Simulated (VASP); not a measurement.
Write the native input for VASP 6.6.1 that does the following.

- Task: single point
- Functional: PBEsol
- Potentials or basis: VASP PAW PBE potentials, release 64 (Zr_sv, Se)
- Cutoff: 520 eV
- k mesh: 8 × 10 × 4
- Occupations: gaussian, width 0.1 eV
- Spin: no spin polarisation
- Dipole correction: no
- Further INCAR settings: ALGO = Normal; EDIFF = 1e-06; NBANDS = 40

The structure of ZrSe3 lies in POSCAR:

```
ZrSe3
1.0
    5.3386563987      0.0000000000      0.0169064937
    0.0000000000      3.7133682235      0.0000000000
   -1.1841267257      0.0000000000      9.4104950045
Zr Se
2 6
Direct
    0.2840834219      0.2500000000      0.6576522709
    0.7159165781      0.7500000000      0.3423477291
    0.7622239100      0.2500000000      0.5550861246
    0.2377760900      0.7500000000      0.4449138754
    0.4533807823      0.2500000000      0.1745293629
    0.5466192177      0.7500000000      0.8254706371
    0.8994067501      0.2500000000      0.1703540511
    0.1005932499      0.7500000000      0.8296459489
```

The input as run:

INCAR

```
SYSTEM = ZrSe3
  PREC = Accurate
  ENCUT = 520
  EDIFF = 1E-6
  ISMEAR = 0
  SIGMA = 0.1
  LREAL = .FALSE.
  LASPH = .TRUE.
  NELM = 100
  ALGO = Normal
  ISIF = 2
  LWAVE = .FALSE.
  LCHARG = .FALSE.
  GGA = PS
  NBANDS = 40
```

KPOINTS

```
regular mesh
0
G
  8 10 4
  0 0 0
```

Potentials or basis: VASP PAW PBE potentials, release 64 (Zr_sv, Se).

The run is started by

```bash
$ cat potpaw_PBE.64/Zr_sv/POTCAR potpaw_PBE.64/Se/POTCAR > POTCAR
$ mpirun -np 1 vasp_std > vasp.out
```

It gave:

```json
{
 "Pressure": "0.2 GPa",
 "Largest force": "0.051 eV/Å",
 "Band gap on the k mesh": "zero (bands 30 and 31 overlap by 0.04 eV)"
}
```

Caveat: the PAW data sets were made with another functional, which shifts forces and pressure a little; this functional lacks dispersion, which binds the layers, so the pressure and a relaxed spacing across them are unreliable.

Wall time 8.3 min on 1 thread of AMD EPYC 9R14 (Zen 4), with other jobs on the host, peak memory 0.67 GiB.
